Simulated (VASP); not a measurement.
# AlN (F-43m) in VASP: notebook, part 2 of 2

VASP 6.6.1.

## (5) Vibrations by perturbation theory, LDA

The input, INCAR:

```
SYSTEM = AlN
PREC = Accurate
ENCUT = 520
EDIFF = 1E-8
ISMEAR = -1
SIGMA = 0.05
LREAL = .False.
LASPH = .True.
NELM = 80
ALGO = Normal
ISIF = 2
LWAVE = .False.
LCHARG = .True.
GGA = CA
NBANDS = 11
IBRION = 8
NSW = 1
```

The input, KPOINTS:

```
regular mesh
0
Gamma
  7 7 7
  0 0 0
```

The input, POSCAR:

```
AlN
1.0
    0.0000000000      2.1839935596      2.1839935596
    2.1839935596      0.0000000000      2.1839935596
    2.1839935596      2.1839935596      0.0000000000
Al N
1 1
Direct
    0.0000000000      0.0000000000      0.0000000000
    0.2500000000      0.2500000000      0.2500000000
```

Potentials or basis: VASP PAW LDA potentials, release 64 (Al, N).

On the command line:

```bash
> cat potpaw_LDA.64/Al/POTCAR potpaw_LDA.64/N/POTCAR > POTCAR
> mpirun -np 1 vasp_std > vasp.out
```

OUTCAR:

```text
SYSTEM = AlN
   PREC = Accurate
   ENCUT = 520
   EDIFF = 1E-8
   ISMEAR = -1
   LREAL = .False.
   LASPH = .True.
   NELM = 80
   ISIF = 2
   GGA = CA
   IBRION = 8
   NSW = 1

 ion  position               nearest neighbor table
   1  0.000  0.000  0.000-   2 1.89   2 1.89   2 1.89   2 1.89
   2  0.250  0.250  0.250-   1 1.89   1 1.89   1 1.89   1 1.89

  LATTYP: Found a face centered cubic cell.
 ALAT       =     4.3679871192

  Lattice vectors:

 A1 = (   0.0000000000,   2.1839935596,   2.1839935596)
 A2 = (   2.1839935596,   0.0000000000,   2.1839935596)
 A3 = (   2.1839935596,   2.1839935596,   0.0000000000)

Analysis of symmetry for initial positions (statically):
=====================================================================
 Subroutine PRICEL returns:
 Original cell was already a primitive cell.

 Routine SETGRP: Setting up the symmetry group for a
 face centered cubic supercell.

 Subroutine GETGRP returns: Found 24 space group operations
 (whereof 24 operations were pure point group operations)
 out of a pool of 48 trial point group operations.

The static configuration has the point symmetry T_d .

Analysis of symmetry for dynamics (positions and initial velocities):
=====================================================================
 Subroutine PRICEL returns:
 Original cell was already a primitive cell.

 Routine SETGRP: Setting up the symmetry group for a
 face centered cubic supercell.

 Subroutine GETGRP returns: Found 24 space group operations
 (whereof 24 operations were pure point group operations)
 out of a pool of 48 trial point group operations.

The dynamic configuration has the point symmetry T_d .

 Subroutine INISYM returns: Found 24 space group operations
 (whereof 24 operations are pure point group operations),
 and found     1 'primitive' translations

----------------------------------------------------------------------------------------

                                     Primitive cell

  volume of cell :      20.8345

  direct lattice vectors                    reciprocal lattice vectors
     0.000000000  2.183993560  2.183993560    -0.228938404  0.228938404  0.228938404
     2.183993560  0.000000000  2.183993560     0.228938404 -0.228938404  0.228938404
     2.183993560  2.183993560  0.000000000     0.228938404  0.228938404 -0.228938404

  length of vectors
     3.088633312  3.088633312  3.088633312     0.396532948  0.396532948  0.396532948

  position of ions in fractional coordinates (direct lattice)
     0.000000000  0.000000000  0.000000000
     0.250000000  0.250000000  0.250000000

  ion indices of the primitive-cell ions
[... 128 lines left out ...]
      1      -9.1142      2.00000
      2       5.7089      2.00000
      3       5.7089      2.00000
      4       5.7089      2.00000
      5       9.9433      0.00000
      6      18.0423      0.00000
      7      18.0423      0.00000
      8      18.0423      0.00000
      9      23.2321      0.00000
     10      23.2321      0.00000
     11      24.6165      0.00000
[... 254 lines left out ...]
  band No.  band energies     occupation
      1      -6.3373      2.00000
      2       1.6932      2.00000
      3       1.9900      2.00000
      4       3.6974      2.00000
      5      11.6026      0.00000
      6      16.1759      0.00000
      7      17.8824      0.00000
      8      18.3738      0.00000
      9      22.1981      0.00000
     10      24.3710      0.00000
     11      30.3296      0.00000

------------------------ aborting loop because EDIFF is reached ----------------------------------------

  FORCE on cell =-STRESS in cart. coord.  units (eV):
  Direction    XX          YY          ZZ          XY          YZ          ZX
  --------------------------------------------------------------------------------------
  -------------------------------------------------------------------------------------
  Total       -0.3927558     -0.3927558     -0.3927558      0.0000000     -0.0000000      0.0000000
  in kB      -30.2029305    -30.2029305    -30.2029305      0.0000000     -0.0000000      0.0000000
  external PRESSURE =     -30.2029305 kB  Pullay stress =       0.0000000 kB

 VOLUME and BASIS-vectors are now :
 -----------------------------------------------------------------------------
  energy-cutoff  :      520.00
  volume of cell :       20.83
      direct lattice vectors                 reciprocal lattice vectors
     0.000000000  2.183993560  2.183993560    -0.228938404  0.228938404  0.228938404
     2.183993560  0.000000000  2.183993560     0.228938404 -0.228938404  0.228938404
     2.183993560  2.183993560  0.000000000     0.228938404  0.228938404 -0.228938404

 POSITION                                       TOTAL-FORCE (eV/Angst)
 -----------------------------------------------------------------------------------
      0.00000      0.00000      0.00000        -0.000000     -0.000000     -0.000000
      1.09200      1.09200      1.09200         0.000000      0.000000      0.000000
 -----------------------------------------------------------------------------------
    total drift:                               -0.000000     -0.000000     -0.000000

  FREE ENERGIE OF THE ION-ELECTRON SYSTEM (eV)
  ---------------------------------------------------
  free  energy   TOTEN  =       -16.3724018983 eV

  energy  without entropy=      -16.3724018983  energy(sigma->0) =      -16.37240190

[... ionic steps 2 to 3 ...]

--------------------------------------- Ionic step        4  -------------------------------------------

------------------------ aborting loop because EDIFF is reached ----------------------------------------

[... ionic steps 5 to 6 ...]

--------------------------------------- Ionic step        7  -------------------------------------------

 Free energy of the ion-electron system (eV)
  ---------------------------------------------------
  ---------------------------------------------------
  free energy    TOTEN  =        -0.23437471 eV

  energy without entropy =       -0.23437471

------------------------ aborting loop because EDIFF is reached ----------------------------------------

 INTERNAL STRAIN TENSOR  FOR ION    2  DIRECTION 1   (eV/Angst):
 -----------------------------------------------------------------------------
    -0.01364  0.00000  0.00000
     0.00000  0.00736 -8.68552
     0.00000 -8.68552  0.00736

 INTERNAL STRAIN TENSOR FOR ION    2 for displacements in x,y,z  (eV/Angst):
          X           Y           Z          XY          YZ          ZX
  --------------------------------------------------------------------------------
  x    -0.00000     0.00000     0.00000     0.00000    -8.68552     0.00000
  y     0.00000    -0.00000     0.00000     0.00000     0.00000    -8.68552
  z     0.00000     0.00000    -0.00000    -8.68552     0.00000     0.00000

 SECOND DERIVATIVES (NOT SYMMETRIZED)
 ------------------------------------
               1X          1Y          1Z          2X          2Y          2Z
  1X   -14.475493    0.000000    0.000000   14.475493    0.000000    0.000000
  1Y     0.000000  -14.475493    0.000000    0.000000   14.475493    0.000000
  1Z     0.000000    0.000000  -14.475493    0.000000    0.000000   14.475493
  2X    14.480016    0.000000    0.000000  -14.480016    0.000000    0.000000
  2Y     0.000000   14.480016    0.000000    0.000000  -14.480016    0.000000
  2Z     0.000000    0.000000   14.480016    0.000000    0.000000  -14.480016

 Eigenvectors and eigenvalues of the dynamical matrix
 ----------------------------------------------------

   1 f  =   19.592962 THz   123.106213 2PiTHz  653.550877 cm-1    81.029945 meV
             X         Y         Z           dx          dy          dz
      0.000000  0.000000  0.000000     0.000000    0.584438    0.000000
      1.091997  1.091997  1.091997     0.000000   -0.811439    0.000000
[... 21 lines left out ...]
   6 f/i=    0.001452 THz     0.009120 2PiTHz    0.048418 cm-1     0.006003 meV
             X         Y         Z           dx          dy          dz
      0.000000  0.000000  0.000000     0.000000    0.000000    0.811439
      1.091997  1.091997  1.091997     0.000000    0.000000    0.584438

--------------------------------------------------------------------------------------------------------

 ELASTIC MODULI CONTR FROM IONIC RELAXATION (kBar)
 Direction    XX          YY          ZZ          XY          YZ          ZX
 --------------------------------------------------------------------------------
 XX          -0.0000      0.0000      0.0000      0.0000     -0.0000      0.0000
 YY           0.0000     -0.0000      0.0000      0.0000      0.0000     -0.0000
 ZZ           0.0000      0.0000     -0.0000     -0.0000      0.0000      0.0000
 XY           0.0000      0.0000     -0.0000   -379.8455      0.0000      0.0000
 YZ          -0.0000      0.0000      0.0000      0.0000   -379.8455      0.0000
 ZX           0.0000     -0.0000      0.0000      0.0000      0.0000   -379.8455
 --------------------------------------------------------------------------------
```

It took 24 s on 1 thread of Intel Xeon 6975P-C, shared host; peak memory 0.16 GiB.

Results:

```
Highest phonon frequency at Γ, LO-TO splitting left out : 654 cm⁻¹
```

Phonon frequencies in cm⁻¹ (negative: imaginary):
```tsv
q point	frequencies
(0.000, 0.000, 0.000)	0 0 0 654 654 654
```

Caveat: the cell wasn't relaxed at this level first, which shifts response properties.

## (6) Elastic constants, LDA

The input, INCAR:

```
SYSTEM = AlN
PREC     = Accurate       ! precision mode
ENCUT    = 600            ! plane-wave cutoff, eV
EDIFF    = 1E-8           ! SCF threshold, eV
ISMEAR   = -1             ! smearing method
SIGMA    = 0.05           ! smearing width, eV
LREAL    = .False.        ! projectors in reciprocal space
LASPH    = .True.         ! aspherical terms in the spheres
NELM     = 60             ! most SCF steps
ALGO     = Normal         ! electronic algorithm
ISIF     = 3              ! what is computed and relaxed
LWAVE    = .False.        ! write WAVECAR
LCHARG   = .True.         ! write CHGCAR
GGA      = CA             ! functional
IBRION   = 6              ! ionic algorithm
NFREE    = 2            
POTIM    = 0.015          ! step
NSW      = 1              ! ionic steps
```

KPOINTS is that of step 5.

POSCAR is that of step 5.

Potentials or basis: VASP PAW LDA potentials, release 64 (Al, N).

On the command line:

```bash
> cat potpaw_LDA.64/Al/POTCAR potpaw_LDA.64/N/POTCAR > POTCAR
> mpirun -np 1 vasp_std > vasp.out
```

Wall time 2.3 min (1 thread of Intel Xeon 6975P-C, shared host); peak memory 0.17 GiB.

Results (log left out):

```yaml
Elastic_constants_C11_C12_C44: 288, 154, 185 GPa
Voigt_bulk_modulus: 199 GPa
Highest_phonon_frequency_at_Γ_LO-TO_splitting_left_out: 653 cm⁻¹
```

Phonon frequencies in cm⁻¹ (negative: imaginary):
```tsv
q point	frequencies
(0.000, 0.000, 0.000)	0 0 0 653 653 653
```

Elastic tensor in Voigt notation (GPa, in the Cartesian axes of the cell as first typed):
```
288 154 154   0   0   0
154 288 154   0   0   0
154 154 288   0   0   0
  0   0   0 185   0   0
  0   0   0   0 185   0
  0   0   0   0   0 185
```

Clamped-ion elastic tensor (GPa):
```
288 154 154   0   0   0
154 288 154   0   0   0
154 154 288   0   0   0
  0   0   0 225   0   0
  0   0   0   0 225   0
  0   0   0   0   0 225
```

Pressure term: the cell is under a tension of 3.1 GPa (a pressure of −3.1 GPa), the mean of the first three numbers on OUTCAR's first "in kB" line. That line isn't among those quoted here. VASP's IBRION = 6 tables leave the pressure out of the nine constants of the upper-left block (C11, C12, …, C33). This is a convention, and it matters only for a stressed cell: the moduli and the test of stability need the slopes of stress against strain, which include it. So 3.1 GPa was taken from those nine, and the others, such as C44, are unchanged. That makes C11 288 GPa in place of 292, and the Voigt bulk modulus 199 GPa in place of 202.

Caveat: the cell is under stress, which shifts elastic constants.
